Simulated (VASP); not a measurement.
Set up this calculation in VASP 6.6.1, as the native input.

- Task: single point
- Functional: PBE
- Potentials or basis: VASP PAW PBE potentials, release 64 (Hf_pv, C)
- Cutoff: 600 eV
- k mesh: 11 × 6 × 10
- Occupations: gaussian, width 0.013 eV
- Spin: no spin polarisation
- Dipole correction: no
- Further INCAR settings: ALGO = Normal; EDIFF = 1e-06; NBANDS = 14

The structure of HfC lies in POSCAR:

```
HfC
1.0
    2.4394258800      0.0000000000      0.0000000000
    0.0000000000      4.6949966100      0.0000000000
    0.0000000000      0.0000000000      2.5622747300
Hf C
1 1
Direct
    0.0000000000      0.0000000000      0.0000000000
    0.0000000000      0.5000000000      0.7500000000
```

The input as run:

INCAR

```
SYSTEM = HfC
PREC = Accurate
ENCUT = 600
EDIFF = 1E-6
ISMEAR = 0
SIGMA = 0.013000000000000001
LREAL = .FALSE.
LASPH = .TRUE.
NELM = 120
ALGO = Normal
ISIF = 2
LWAVE = .FALSE.
LCHARG = .FALSE.
GGA = PE
NBANDS = 14
GGA_COMPAT = .FALSE.
```

KPOINTS

```
regular mesh
0
G
  11 6 10
  0 0 0
```

Potentials or basis: VASP PAW PBE potentials, release 64 (Hf_pv, C).

Launch:

```console
$ cat potpaw_PBE.64/Hf_pv/POTCAR potpaw_PBE.64/C/POTCAR > POTCAR
$ mpirun -np 1 vasp_std > vasp.out
```

It gave:

- Pressure: 10.5 GPa
- Largest force: 0.126 eV/Å
- Band gap on the k mesh: zero (bands 7 and 8 overlap by 1.67 eV)

Caveat: the stress differs along the axes, from -51 to 55 GPa; spin-orbit coupling is left out, which moves the levels of the heavy elements.

Wall time 69 s on 1 thread of Intel Xeon 8481C, on a shared host, peak memory 0.21 GiB.
